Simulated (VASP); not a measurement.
Write the native input for VASP 6.6.1 that does the following.

* Task: single point
* Functional: PBEsol
* Potentials or basis: VASP PAW PBE potentials, release 64 (Ti_sv, Al)
* Cutoff: 520 eV
* k mesh: 10 × 10 × 6
* Occupations: gaussian, width 0.15 eV
* Spin: no spin polarisation
* Dipole correction: no
* Further INCAR settings: ALGO = Fast; EDIFF = 1e-07; NBANDS = 36

The structure of Ti3Al5 lies in POSCAR:

```
Ti3Al5
1.0
    3.8854354518      0.0000000000      0.0000000000
    0.0000000000      4.0017892621      0.0000000000
    0.0000000000      0.0000000000      7.6900775489
Ti Al
3 5
Direct
    0.0000000000      0.5000000000      0.2646132917
    0.0000000000      0.5000000000      0.7353867083
    0.5000000000      0.5000000000      0.0000000000
    0.0000000000      0.0000000000      0.0000000000
    0.0000000000      0.0000000000      0.5000000000
    0.5000000000      0.5000000000      0.5000000000
    0.5000000000      0.0000000000      0.2417027397
    0.5000000000      0.0000000000      0.7582972603
```

This cell differs from its parent crystal: strain -0.0450 x Voigt [0, 0, 1, 0, 0, 0].

One way to write it, as run:

INCAR

```
SYSTEM = Ti3Al5
PREC = Accurate ; ENCUT = 520
EDIFF = 1E-7 ; ISMEAR = 0
SIGMA = 0.15 ; LREAL = .False.
LASPH = .True. ; NELM = 80
ALGO = Fast ; ISIF = 2
LWAVE = .False. ; LCHARG = .False.
GGA = PS ; NBANDS = 36
```

KPOINTS

```
Automatic mesh
0
Gamma
  10 10 6
  0 0 0
```

Potentials or basis: VASP PAW PBE potentials, release 64 (Ti_sv, Al).

Launch:

```bash
$ cat potpaw_PBE.64/Ti_sv/POTCAR potpaw_PBE.64/Al/POTCAR > POTCAR
$ mpirun -np 1 vasp_std > vasp.out
```

Results of the run:

The pressure is 6.1 GPa. The largest force is 0.163 eV/Å. The band gap on the k mesh is zero (an odd number of electrons rules out a gap without spin polarisation).

Caveat: the cell differs from its parent crystal (strain -0.0450 x Voigt [0, 0, 1, 0, 0, 0]); the stress differs along the axes, from 4 to 10 GPa; the PAW data sets were made with another functional, which shifts forces and pressure a little.

Wall time 23 min on 1 thread of Intel(R) Xeon(R) 6975P-C (Granite Rapids), with other jobs on the host, peak memory 0.57 GiB.
